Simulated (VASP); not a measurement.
# Be2ZnSO3 in VASP: a series of runs

The runs below take Be2ZnSO3 through single point, with PBE.

Program: VASP 6.6.1. These are calculated values, not measurements. Logs are shortened: lines on timing, memory, paths and dates and some standing lists are left out, and cuts for length are marked.

## 1. The cell of the first run

It takes space group R-3m (No. 166, trigonal). The conventional cell has a = 5.174 Å, b = 5.174 Å, c = 14.749 Å, α = 90.00°, β = 90.00°, γ = 120.00°. Within 2.0 Å of Be (site symmetry 3m) lie 3 O at 1.50 Å. Within 3.4 Å of Zn (site symmetry -3m) lie 6 O at 2.59 Å and 6 Be at 2.99 Å. S (site symmetry -3m) has 2 Be at 2.37 Å and 6 O at 2.88 Å within 3.1 Å. O (site symmetry 2/m) has 2 Be at 1.50 Å within 2.0 Å.

The cell was generated, and may not be a known phase.

## 2. Single point, PBE

Contents of INCAR:

```
ALGO     = Normal         # electronic algorithm
EDIFF    = 1E-6           # SCF threshold, eV
ENCUT    = 600            # plane-wave cutoff, eV
GGA      = PE             # functional
GGA_COMPAT= False        
ISIF     = 2              # what is computed and relaxed
ISMEAR   = 0              # smearing method
LASPH    = True           # aspherical terms in the spheres
LCHARG   = True           # write CHGCAR
LELF     = True           # ELF
LREAL    = False          # projectors in reciprocal space
LVHAR    = True         
LWAVE    = False          # write WAVECAR
NBANDS   = 29             # bands
NELM     = 120            # most SCF steps
PREC     = Accurate       # precision mode
SIGMA    = 0.2            # smearing width, eV
```

Contents of KPOINTS:

```
k-points
0
Gamma
  4 4 4
```

Contents of POSCAR:

```
Be2ZnSO3
1.0
    2.5869566445      1.4935801172      4.9162273690
   -2.5869566445      1.4935801172      4.9162273690
    0.0000000000     -2.9871602281      4.9162273709
Be Zn S O
2 1 1 3
Direct
    0.1607456478      0.1607456478      0.1607456478
    0.8392543522      0.8392543522      0.8392543522
    0.5000000000      0.5000000000      0.5000000000
    0.0000000000      0.0000000000      0.0000000000
    0.0000000000      0.0000000000      0.5000000000
    0.5000000000      0.0000000000      0.0000000000
    0.0000000000      0.5000000000      0.0000000000
```

Potentials or basis: VASP PAW PBE potentials, release 64 (Be, Zn, S, O).

Run with:

```console
cat potpaw_PBE.64/Be/POTCAR potpaw_PBE.64/Zn/POTCAR potpaw_PBE.64/S/POTCAR potpaw_PBE.64/O/POTCAR > POTCAR
mpirun -np 1 vasp_std > vasp.out
```

OUTCAR:

```text
EDIFF = 1E-6
   ENCUT = 600
   GGA = PE
   ISIF = 2
   ISMEAR = 0
   LASPH = True
   LREAL = False
   NELM = 120
   PREC = Accurate

 ion  position               nearest neighbor table
   1  0.161  0.161  0.161-   6 1.50   7 1.50   5 1.50   4 2.37
   2  0.839  0.839  0.839-   6 1.50   7 1.50   5 1.50   4 2.37
   3  0.500  0.500  0.500-
   4  0.000  0.000  0.000-   1 2.37   2 2.37
   5  0.000  0.000  0.500-   1 1.50   2 1.50
   6  0.500  0.000  0.000-   1 1.50   2 1.50
   7  0.000  0.500  0.000-   1 1.50   2 1.50

  LATTYP: Found a trigonal (rhomboedric) cell.
 ALAT       =     5.7526009588
 COS(alpha) =     0.5955360697

  Lattice vectors:

 A1 = (   2.5869566445,   1.4935801172,   4.9162273690)
 A2 = (  -2.5869566445,   1.4935801172,   4.9162273690)
 A3 = (   0.0000000000,  -2.9871602281,   4.9162273709)

Analysis of symmetry for initial positions (statically):
=====================================================================
 Subroutine PRICEL returns:
 Original cell was already a primitive cell.

 Routine SETGRP: Setting up the symmetry group for a
 trigonal (rhombohedral) supercell.

 Subroutine GETGRP returns: Found 12 space group operations
 (whereof 12 operations were pure point group operations)
 out of a pool of 12 trial point group operations.

The static configuration has the point symmetry D_3d.

Analysis of symmetry for dynamics (positions and initial velocities):
=====================================================================
 Subroutine PRICEL returns:
 Original cell was already a primitive cell.

 Routine SETGRP: Setting up the symmetry group for a
 trigonal (rhombohedral) supercell.

 Subroutine GETGRP returns: Found 12 space group operations
 (whereof 12 operations were pure point group operations)
 out of a pool of 12 trial point group operations.

The dynamic configuration has the point symmetry D_3d.

 Subroutine INISYM returns: Found 12 space group operations
 (whereof 12 operations are pure point group operations),
 and found     1 'primitive' translations

----------------------------------------------------------------------------------------

                                     Primitive cell

  volume of cell :     113.9727

  direct lattice vectors                    reciprocal lattice vectors
     2.586956644  1.493580117  4.916227369     0.193277302  0.111588702  0.067802668
    -2.586956644  1.493580117  4.916227369    -0.193277302  0.111588702  0.067802668
     0.000000000 -2.987160228  4.916227371     0.000000000 -0.223177404  0.067802668

  length of vectors
     5.752600959  5.752600959  5.752600959     0.233249557  0.233249557  0.233249557

  position of ions in fractional coordinates (direct lattice)
     0.160745648  0.160745648  0.160745648
     0.839254352  0.839254352  0.839254352
     0.500000000  0.500000000  0.500000000
     0.000000000  0.000000000  0.000000000
     0.000000000  0.000000000  0.500000000
     0.500000000  1.000000000  0.000000000
     1.000000000  0.500000000  0.000000000

  ion indices of the primitive-cell ions
   primitive index   ion index
                 1           1
                 2           2
                 3           3
                 4           4
                 5           5
                 6           6
                 7           7

----------------------------------------------------------------------------------------

 KPOINTS: k-points

Automatic generation of k-mesh.
 Grid dimensions read from file:
 generate k-points for:    4    4    4

 Generating k-lattice:

  Cartesian coordinates                     Fractional coordinates (reciprocal lattice)
     0.048319325  0.027897176  0.016950667     0.250000000 -0.000000000  0.000000000
    -0.048319325  0.027897176  0.016950667    -0.000000000  0.250000000  0.000000000
     0.000000000 -0.055794351  0.016950667     0.000000000  0.000000000  0.250000000

  Length of vectors
     0.058312389  0.058312389  0.058312389

  Shift w.r.t. Gamma in fractional coordinates (k-lattice)
     0.000000000  0.000000000  0.000000000

 Subroutine IBZKPT returns following result:
 ===========================================

 Found     13 irreducible k-points:

 Following reciprocal coordinates:
            Coordinates               Weight
  0.000000  0.000000  0.000000      1.000000
  0.250000 -0.000000  0.000000      6.000000
  0.500000 -0.000000  0.000000      3.000000
  0.250000  0.250000  0.000000      6.000000
  0.500000  0.250000  0.000000     12.000000
 -0.250000  0.250000  0.000000      6.000000
  0.500000  0.500000  0.000000      3.000000
  0.250000  0.250000  0.250000      2.000000
  0.500000  0.250000  0.250000      6.000000
 -0.250000  0.250000  0.250000      6.000000
  0.500000  0.500000  0.250000      6.000000
 -0.250000  0.500000  0.250000      6.000000
  0.500000  0.500000  0.500000      1.000000
   k-points           NKPTS =     13   k-points in BZ     NKDIM =     13   number of bands    NBANDS=     29
   number of dos      NEDOS =    301   number of ions     NIONS =      7
   total plane-waves  NPLWV = 110592
   dimension x,y,z NGX =    48 NGY =   48 NGZ =   48
   dimension x,y,z NGXF=    96 NGYF=   96 NGZF=   96
   ions per type =               2   1   1   3
   NGX,Y,Z   is equivalent  to a cutoff of  13.87, 13.87, 13.87 a.u.
   NGXF,Y,Z  is equivalent  to a cutoff of  27.74, 27.74, 27.74 a.u.
 SYSTEM =  unknown system
   PREC   = accura    normal or accurate (medium, high low for compatibility)
   ISTART =      0    job   : 0-new  1-cont  2-samecut
   ICHARG =      2    charge: 1-file 2-atom 10-const
   ISPIN  =      1    spin polarized calculation?
   LNONCOLLINEAR =      F non collinear calculations
   LSORBIT =      F    spin-orbit coupling
   LASPH  =      T    aspherical Exc in radial PAW
   ENCUT  =  600.0 eV  44.10 Ry    6.64 a.u.  11.49 11.49 11.49*2*pi/ulx,y,z
   NELM   =    120;   NELMIN=  2; NELMDL= -5     # of ELM steps
   EDIFF  = 0.1E-05   stopping-criterion for ELM
   LREAL  =      F    real-space projection
   EDIFFG = 0.1E-04   stopping-criterion for IOM
   NSW    =      0    number of steps for IOM
   IBRION =     -1    ionic relax: 0-MD 1-quasi-New 2-CG
   NFREE  =      0    steps in history (QN), initial steepest desc. (CG)
   ISIF   =      2    stress and relaxation
   ISYM   =      2    0-nonsym 1-usesym 2-fastsym
   POTIM  = 0.5000    time-step for ionic-motion
   TEBEG  =    0.0;   TEEND  =   0.0 temperature during run
   PSTRESS=    0.0 pullay stress
   NELECT =      40.0000    total number of electrons
   NUPDOWN=      -1.0000    fix difference up-down
   EMIN   =  10.00;   EMAX   =-10.00  energy-range for DOS
   EFERMI =   0.00;   METHOD = LEGACY
   ISMEAR =     0;   SIGMA  =   0.20  broadening in eV -4-tet -1-fermi 0-gaus
   EFERMI_NEDOS =   21; number of points for ismear=-14 and -15
   IALGO  =     38    algorithm
   IMIX   =      4    mixing-type and parameters
     AMIX     =   0.40;   BMIX     =  1.00
     AMIX_MAG =   1.60;   BMIX_MAG =  1.00
  volume/ion in A,a.u.               =      16.28       109.88
  Fermi-wavevector in a.u.,A,eV,Ry     =   1.154767  2.182194 18.143204  1.333488
  Thomas-Fermi vector in A             =   2.291401
   LORBIT       =      0    0 simple, 1 ext, 2 COOP (PROOUT), +10 PAW based schemes
   GGA     = PE    functional components
   LHFCALC =     F    Hartree Fock is set to
   AEXX    =    0.0000 exact exchange contribution
   IVDW    =     0    specifies the selected vdW correction
   LEPSILON=     F    determine dielectric tensor
   LRPA    =     F    only Hartree local field effects (RPA)
 non-spin polarized calculation
 Gauss-broadening in eV      SIGMA  =   0.20
  energy-cutoff  :      600.00
  volume of cell :      113.97
 maximum number of plane-waves:      3853
 NGX is ok and might be reduce to    48

 number of electron      40.0000010 magnetization

 Free energy of the ion-electron system (eV)
  ---------------------------------------------------
  ext. energy  EPLUGINS =         0.00000000
  ---------------------------------------------------
  free energy    TOTEN  =       -34.64936267 eV

  energy without entropy =      -34.54867891  energy(sigma->0) =      -34.59902079

 E-fermi :   0.0688     XC(G=0):  -8.2472

 val. band max:        0.0684160328   @ k =  -0.2500   0.2500   0.2500
 cond. band min:       0.3842903159   @ k =   0.5000  -0.0000   0.0000
 fundamental gap:      0.3158742831
 Fermi energy:         0.0688194729

 k-point     1 :       0.0000    0.0000    0.0000
  band No.  band energies     occupation
      1     -18.1022      2.00000
      2     -17.1748      2.00000
      3     -17.1748      2.00000
      4     -10.9208      2.00000
      5      -6.6016      2.00000
      6      -6.5763      2.00000
[... 21 lines left out ...]
     28       9.1499      0.00000
     29       9.1499      0.00000

 k-point     2 :       0.2500   -0.0000    0.0000
  band No.  band energies     occupation
      1     -17.9884      2.00000
      2     -17.3043      2.00000
      3     -17.1811      2.00000
      4     -10.9554      2.00000
      5      -6.6662      2.00000
      6      -6.5967      2.00000
[... 21 lines left out ...]
     28       9.2554      0.00000
     29       9.5510      0.00000

 k-point     3 :       0.5000   -0.0000    0.0000
  band No.  band energies     occupation
      1     -17.7933      2.00000
      2     -17.5151      2.00000
      3     -17.1874      2.00000
      4     -10.9882      2.00000
      5      -6.7675      2.00000
      6      -6.6134      2.00000
[... 286 lines left out ...]
      5      -6.7009      2.00000
      6      -6.5909      2.00000
[... 21 lines left out ...]
     28       9.2900      0.00000
     29      10.6174      0.00000

 k-point    13 :       0.5000    0.5000    0.5000
  band No.  band energies     occupation
      1     -18.0769      2.00000
      2     -17.1772      2.00000
      3     -17.1772      2.00000
      4     -11.2260      2.00000
      5      -6.6017      2.00000
      6      -6.5760      2.00000
[... 21 lines left out ...]
     28      11.2277      0.00000
     29      11.3769      0.00000

------------------------ aborting loop because EDIFF is reached ----------------------------------------

  FORCE on cell =-STRESS in cart. coord.  units (eV):
  Direction    XX          YY          ZZ          XY          YZ          ZX
  --------------------------------------------------------------------------------------
  -------------------------------------------------------------------------------------
  Total       -0.1696160     -0.1696160      0.0900166      0.0000000      0.0000000     -0.0000000
  in kB       -2.3843858     -2.3843858      1.2654124      0.0000000      0.0000000     -0.0000000
  external PRESSURE =      -1.1677864 kB  Pullay stress =       0.0000000 kB

 VOLUME and BASIS-vectors are now :
 -----------------------------------------------------------------------------
  energy-cutoff  :      600.00
  volume of cell :      113.97
      direct lattice vectors                 reciprocal lattice vectors
     2.586956644  1.493580117  4.916227369     0.193277302  0.111588702  0.067802668
    -2.586956644  1.493580117  4.916227369    -0.193277302  0.111588702  0.067802668
     0.000000000 -2.987160228  4.916227371     0.000000000 -0.223177404  0.067802668

 POSITION                                       TOTAL-FORCE (eV/Angst)
 -----------------------------------------------------------------------------------
      0.00000      0.00000      2.37079         0.000000      0.000000      0.035984
      0.00000      0.00000     12.37790         0.000000     -0.000000     -0.035984
      0.00000      0.00000      7.37434         0.000000     -0.000000      0.000000
      0.00000      0.00000      0.00000         0.000000      0.000000      0.000000
      0.00000     -1.49358      2.45811        -0.000000     -0.000000      0.000000
      1.29348      0.74679      2.45811         0.000000     -0.000000      0.000000
     -1.29348      0.74679      2.45811        -0.000000      0.000000      0.000000
 -----------------------------------------------------------------------------------
    total drift:                                0.000000     -0.000000      0.000000

  FREE ENERGIE OF THE ION-ELECTRON SYSTEM (eV)
  ---------------------------------------------------
  free  energy   TOTEN  =       -34.6493626656 eV

  energy  without entropy=      -34.5486789122  energy(sigma->0) =      -34.59902079
```

Run time: 2.3 min. Hardware: 1 thread of Intel Xeon 8481C, shared host; peak memory 0.34 GiB.

Results:

```
Free energy            : -34.6494 eV
Pressure               : -0.1 GPa
Largest force          : 0.036 eV/Å
Band gap on the k mesh : zero (bands 20 and 21 overlap by 0.91 eV)
```

Forces on the atoms (eV/Å):
```
Be   0.000  0.000  0.036
Be   0.000  0.000 -0.036
Zn   0.000  0.000  0.000
S    0.000  0.000  0.000
O    0.000  0.000  0.000
O    0.000  0.000  0.000
O    0.000  0.000  0.000
```

Stress tensor (GPa, compression positive):
```
-0.24  0.00  0.00
 0.00 -0.24  0.00
 0.00  0.00  0.13
```

Caveat: the k points lie up to 0.37 Å⁻¹ apart, too coarse for converged energies and pressures of a metal.

(Part 1 of 2 ends here.)

The gap in the log of VASP goes by the Fermi energy; the results here count the filled bands.